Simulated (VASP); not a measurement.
Here is a VASP 6.6.1 calculation.

File INCAR:

```
SYSTEM = CoW3
PREC = Accurate
ENCUT = 520
EDIFF = 1E-7
ISMEAR = 0
SIGMA = 0.15
LREAL = .FALSE.
LASPH = .TRUE.
NELM = 60
ALGO = Fast
ISIF = 2
LWAVE = .FALSE.
LCHARG = .FALSE.
GGA = PS
NBANDS = 34
```

The input KPOINTS:

```
regular mesh
0
G
  12 12 12
  0 0 0
```

POSCAR

```
CoW3
1.0
    4.0511572256      0.0000000000      0.0000000000
    0.0000000000      4.0511572256      0.0000000000
    0.0000000000      0.0000000000      3.6653327280
Co W
1 3
Direct
    0.0000000000      0.0000000000      0.0000000000
    0.0000000000      0.5000000000      0.5000000000
    0.5000000000      0.0000000000      0.5000000000
    0.5000000000      0.5000000000      0.0000000000
```

Potentials or basis: VASP PAW PBE potentials, release 64 (Co, W_sv).

The run is started by

```sh
$ cat potpaw_PBE.64/Co/POTCAR potpaw_PBE.64/W_sv/POTCAR > POTCAR
$ mpirun -np 1 vasp_std > vasp.out
```

Q: Predict the pressure.

A: -11.7 GPa.

Q: Estimate the band gap on the k mesh.

A: Zero (an odd number of electrons rules out a gap without spin polarisation).

Stress tensor (GPa, compression positive):
```
-11.32   0.00   0.00
  0.00 -11.32   0.00
  0.00   0.00 -12.54
```

Caveat: the cell differs from its parent crystal (strain +0.050 along x and y, -0.050 along z); the cell stands under tension; the PAW data sets were made with another functional, which shifts forces and pressure a little; spin-orbit coupling is left out, which moves the levels of the heavy elements; the run has no spin polarisation. Spin polarisation is off, so any magnetic state and its effect on volume and gap are missing.

Run time: the PBEsol single point behind this (4 atoms in its input) needed 3.9 min of wall time on one MPI rank of Intel Xeon 6975P-C (Granite Rapids). The host was shared with other jobs.
